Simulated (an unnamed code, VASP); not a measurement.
One calculation of Si3Ge, two programs

File INCAR:

```
SYSTEM = Si3Ge
  PREC = Accurate
  ENCUT = 600
  EDIFF = 1E-6
  ISMEAR = 0
  SIGMA = 0.1
  LREAL = .FALSE.
  LASPH = .TRUE.
  NELM = 100
  ALGO = Normal
  ISIF = 3
  LWAVE = .FALSE.
  LCHARG = .FALSE.
  GGA = PE
  IBRION = 2
  NSW = 90
  EDIFFG = -0.04
```

File KPOINTS:

```
Automatic mesh
0
G
  4 4 4
  0 0 0
```

POSCAR

```
Si3Ge
1.0
    4.8224428500      0.0000000000      0.0000000000
    0.0000000000      4.8224428500      0.0000000000
    0.0000000000      0.0000000000      4.8224428500
Si Ge
6 2
Direct
    0.5000000000      0.2500000000      0.0000000000
    0.5000000000      0.7500000000      0.0000000000
    0.2500000000      0.0000000000      0.5000000000
    0.7500000000      0.0000000000      0.5000000000
    0.0000000000      0.5000000000      0.2500000000
    0.0000000000      0.5000000000      0.7500000000
    0.5000000000      0.5000000000      0.5000000000
    0.0000000000      0.0000000000      0.0000000000
```

Input for the unnamed code:

```yaml
crystal:
  lattice:
    - [4.82244285, 0.0, 0.0]
    - [0.0, 4.82244285, 0.0]
    - [0.0, 0.0, 4.82244285]
  atoms:
    - { symbol: Si, position: [0.5, 0.25, 0.0] }
    - { symbol: Si, position: [0.5, 0.75, 0.0] }
    - { symbol: Si, position: [0.25, 0.0, 0.5] }
    - { symbol: Si, position: [0.75, 0.0, 0.5] }
    - { symbol: Si, position: [0.0, 0.5, 0.25] }
    - { symbol: Si, position: [0.0, 0.5, 0.75] }
    - { symbol: Ge, position: [0.5, 0.5, 0.5] }
    - { symbol: Ge, position: [0.0, 0.0, 0.0] }
basis:
  ecutwfc: 420
kpoints:
  mp_grid: { grid: [4, 4, 4] }
hamiltonian:
  xc: pbe
scf:
  occupations: { method: gaussian, width: 0.1 }
  lower_state_search: "off"
output:
  forces: true
  stress: true
  eigenvalues: true
relax:
  adjacent_minimum: "off"
  f_tol: 0.04
  max_steps: 70
  cell: { stress_tol: 0.4 }
```

Change from the starting cell: species swapped into the V3Sn type (Pm-3n, No. 223).

Alike in both runs: task relaxation of cell and atoms; functional PBE; k mesh 4 × 4 × 4; occupations gaussian, width 0.1 eV; no spin polarisation.

```csv
,VASP,unnamed code
version,VASP 6.6.1,unnamed code
potentials or method,"VASP PAW PBE potentials, release 64 (Si, Ge_d), cutoff 600 eV","scalar-relativistic, plane waves, PAW"
valence electrons in the cell,52,52
```

VASP gave:

| Item | Value |
| --- | --- |
| gap on the k mesh at the Fermi level, each at its own relaxed structure (eV) | none |
| relaxed volume (Å³/atom) | 16.23 |
| relaxed cell length with the largest relative difference (Å) | 5.063 |

Task: Estimate the unnamed code's values.

Result: gap on the k mesh at the Fermi level, each at its own relaxed structure (eV): none; relaxed volume (Å³/atom): 16.20; relaxed cell length with the largest relative difference (Å): 5.061.

A gap of «none» marks a metal or a gap that the smearing closes.

Noted on VASP's run: the volume moved by over 15 %.

How long it took:

|  | unnamed code | VASP |
| --- | --- | --- |
| wall time | 14 s | not given |
| run on | 1 thread | 1 core |
| processor | Arm Neoverse V1 | Intel Xeon 6975P-C (Granite Rapids) |
| launch command | `dft run input.yaml --threads 1 --pin off --max-ram 2560MiB --backend cpu --events-out ev --progress --plain --runs-dir out` | `mpirun -np 1 vasp_std > vasp.out` |

Each run was timed once on a host shared with other jobs, which can slow it. The unnamed code's time covers its whole relaxation, of 5 steps. The unnamed code was a development build.
